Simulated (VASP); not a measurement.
A run of VASP 6.6.1 is set up as follows.

The input INCAR:

```
SYSTEM = PbS
PREC = Accurate ; ENCUT = 500
EDIFF = 1E-6 ; ISMEAR = 0
SIGMA = 0.01 ; LREAL = .False.
LASPH = .True. ; NELM = 120
ALGO = Normal ; ISIF = 2
LWAVE = .False. ; LCHARG = .True.
GGA = CA ; LELF = .True.
LVHAR = .True. ; NBANDS = 17
GGA_COMPAT = .False.
```

KPOINTS

```
Automatic mesh
0
Gamma
  10 10 10
  0 0 0
```

POSCAR

```
PbS
1.0
    0.0000000000      2.8939215861      2.8939215861
    2.8939215861      0.0000000000      2.8939215861
    2.8939215861      2.8939215861      0.0000000000
Pb S
1 1
Direct
    0.0000000000      0.0000000000      0.0000000000
    0.5000000000      0.5000000000      0.5000000000
```

Potentials or basis: VASP PAW LDA potentials, release 64 (Pb_d, S).

Launch:

```sh
$ cat potpaw_LDA.64/Pb_d/POTCAR potpaw_LDA.64/S/POTCAR > POTCAR
$ mpirun -np 1 vasp_std > vasp.out
```

(1) Predict the pressure.

(2) Estimate the band gap on the k mesh.

Answers

(1) 2.0 GPa.

(2) 0.09 eV.

Caveat: spin-orbit coupling is left out, which moves the levels of the heavy elements.

The LDA single point behind this (2 atoms in its input) needed 44 s of wall time on one MPI rank of Intel Xeon 8481C. The host was shared, so the time is rough.
